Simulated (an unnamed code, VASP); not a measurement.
**AlP: VASP beside the unnamed code**

```
CELL_PARAMETERS angstrom
0.00000 2.70721 2.70721
2.70721 0.00000 2.70721
2.70721 2.70721 0.00000
ATOMIC_POSITIONS crystal
P 0.75000 0.75000 0.75000
Al 0.00000 0.00000 0.00000
```

Alike in both runs: task single point; functional r2SCAN; k mesh 8 × 8 × 8; occupations fermi-dirac, width 0.05 eV; no spin polarisation.

|  | VASP | unnamed code |
| --- | --- | --- |
| version | VASP 6.6.1 | unnamed code |
| potentials or method | VASP PAW PBE potentials, release 64 (P, Al) | unnamed-code PAW |
| plane-wave cutoff (eV) | 550 | 500 |
| valence electrons in the cell | 8 | 8 |

```tsv
	VASP	unnamed code	unnamed code less VASP
gap on the k mesh at the Fermi level (eV)	1.86	1.86	-0.001
least direct gap on the mesh (eV)	4.09	4.10	+0.005
pressure (GPa)	3.1	3.4	+0.33
```

VASP's potentials were made for PBE, not for r2SCAN. The functional is the same, so the differences come from potentials, cutoffs and numerics.

How long it took:

- unnamed code: 2.7 s of wall time on 2 threads of an AMD EPYC 7R43 (Zen 3), started by `dft run input.yaml --threads 2 --pin off --max-ram 5632MiB --backend cpu --events-out ev --progress --plain --runs-dir out`.

Each run was timed once on a host shared with other jobs, which can slow it. A run may also have computed things that aren't shown. The unnamed code was a development build. These times show the scale of the cost.
